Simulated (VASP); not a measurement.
Runs of VASP 6.6.1 on Sb. The structure is that of space group Pm-3m (No. 221), or close to it. The cells are those of the table. This isn't the form of Sb at room conditions, which is rhombohedral.

```tsv
task	cell	gap on the mesh (eV)	pressure (GPa)
single point	a = 2.692 Å, 1 atom	none	(a)
relaxation of cell and atoms	relaxed from a = 3.115 Å, 1 atom	none	0.0
single point	a = 2.346 Å, 1 atom	none	(b)
single point	a = 3.062 Å, 1 atom	none	0.1
single point	a = 2.462 Å, 1 atom	none	189.6
single point	a = 2.889 Å, 1 atom	none	16.6
```

Alike in all rows: level PBEsol; potentials or basis VASP PAW PBE potentials, release 64 (Sb); no spin polarisation; k mesh 14 × 14 × 14; smearing fermi-dirac 0.05 eV.

Q: Estimate the missing entries.

A: (a) 60.5; (b) 319.8.

Caveats: the PAW data sets were made with another functional, which shifts forces and pressure a little; spin-orbit coupling is left out, which moves the levels of the heavy elements; an odd number of electrons without spin polarisation forces a metal; a magnetic or distorted state may lie lower; the cell stands under pressure (at least some runs).

A k mesh can miss the band edges, and the runs leave out spin-orbit coupling on Sb.

A gap of «none» marks levels without a gap at the run's occupations.

Wall time of the runs: PBEsol single point (5 runs), 17 to 22 s each; PBEsol cell relaxation, 39 s. They ran on one MPI rank of Intel Xeon 8259CL. Launch command: `mpirun -np 1 vasp_std > vasp.out`. This isn't a like-for-like benchmark. The hosts were shared, so the times are rough.
